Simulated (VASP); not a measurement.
Input of a VASP 6.6.1 run:

Contents of INCAR:

```
SYSTEM = InAs
PREC = Accurate
ENCUT = 500
EDIFF = 1E-6
ISMEAR = 0
SIGMA = 0.1
LREAL = .False.
LASPH = .True.
NELM = 120
ALGO = Normal
ISIF = 2
LWAVE = .False.
LCHARG = .False.
GGA = CA
NBANDS = 16
GGA_COMPAT = .False.
```

The input KPOINTS:

```
regular mesh
0
Gamma
  12 12 12
  0 0 0
```

POSCAR

```
InAs
1.0
    0.0000000000      3.0129536338      3.0129536338
    3.0129536338      0.0000000000      3.0129536338
    3.0129536338      3.0129536338      0.0000000000
In As
1 1
Direct
    0.0000000000      0.0000000000      0.0000000000
    0.2500000000      0.2500000000      0.2500000000
```

Potentials or basis: VASP PAW LDA potentials, release 64 (In_d, As).

Command:

```console
$ cat potpaw_LDA.64/In_d/POTCAR potpaw_LDA.64/As/POTCAR > POTCAR
$ mpirun -np 1 vasp_std > vasp.out
```

(1) Estimate the pressure.

(2) Predict the band gap on the k mesh.

Results:

(1) 0.1 GPa.

(2) zero (filled and empty bands touch).

Caveat: semilocal functionals underestimate gaps, and a narrow one can read as zero; spin-orbit coupling is left out, which moves the levels of the heavy elements.

Run time: the LDA single point behind this (2 atoms in its input) took 30 s (wall time) on one MPI rank of Intel Xeon 8481C. The host was shared with other jobs, which can slow a run.
